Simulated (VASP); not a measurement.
Input of a VASP 6.6.1 run:

File INCAR:

```
SYSTEM = LaB6
PREC     = Accurate       ! precision mode
ENCUT    = 500            ! plane-wave cutoff, eV
EDIFF    = 1E-6           ! SCF threshold, eV
ISMEAR   = 0              ! smearing method
SIGMA    = 0.1            ! smearing width, eV
LREAL    = .False.        ! projectors in reciprocal space
LASPH    = .True.         ! aspherical terms in the spheres
NELM     = 200            ! most SCF steps
ALGO     = Normal         ! electronic algorithm
ISIF     = 2              ! what is computed and relaxed
LWAVE    = .False.        ! write WAVECAR
LCHARG   = .True.         ! write CHGCAR
GGA      = PE             ! functional
LELF     = .True.         ! ELF
LVHAR    = .True.       
NBANDS   = 24             ! bands
GGA_COMPAT= .False.      
LMAXMIX  = 6              ! l up to which the mixer works
```

The input KPOINTS:

```
regular mesh
0
Gamma
  8 8 8
  0 0 0
```

POSCAR

```
LaB6
1.0
    4.0700556132      0.0000000000      0.0000000000
    0.0000000000      4.0700556132      0.0000000000
    0.0000000000      0.0000000000      4.0700556132
La B
1 6
Direct
    0.5000000000      0.5000000000      0.5000000000
    0.6990481172      0.0000000000      0.0000000000
    0.3009518828      0.0000000000      0.0000000000
    0.0000000000      0.0000000000      0.6990481172
    0.0000000000      0.0000000000      0.3009518828
    0.0000000000      0.3009518828      0.0000000000
    0.0000000000      0.6990481172      0.0000000000
```

Potentials or basis: VASP PAW PBE potentials, release 64 (La, B).

Launch:

```bash
$ cat potpaw_PBE.64/La/POTCAR potpaw_PBE.64/B/POTCAR > POTCAR
$ mpirun -np 1 vasp_std > vasp.out
```

(1) Estimate the band gap on the k mesh.

(2) Predict the largest force.

(3) Estimate the pressure.

Answers

(1) zero (an odd number of electrons rules out a gap without spin polarisation).

(2) 0.021 eV/Å.

(3) 12.0 GPa.

Caveat: the cell stands under pressure; spin-orbit coupling is left out, which moves the levels of the heavy elements; an odd number of electrons without spin polarisation forces a metal; a magnetic or distorted state may lie lower.

The PBE single point behind this (7 atoms in its input) took 59 s on one MPI rank of Intel Xeon 8481C. The host was shared with other jobs.
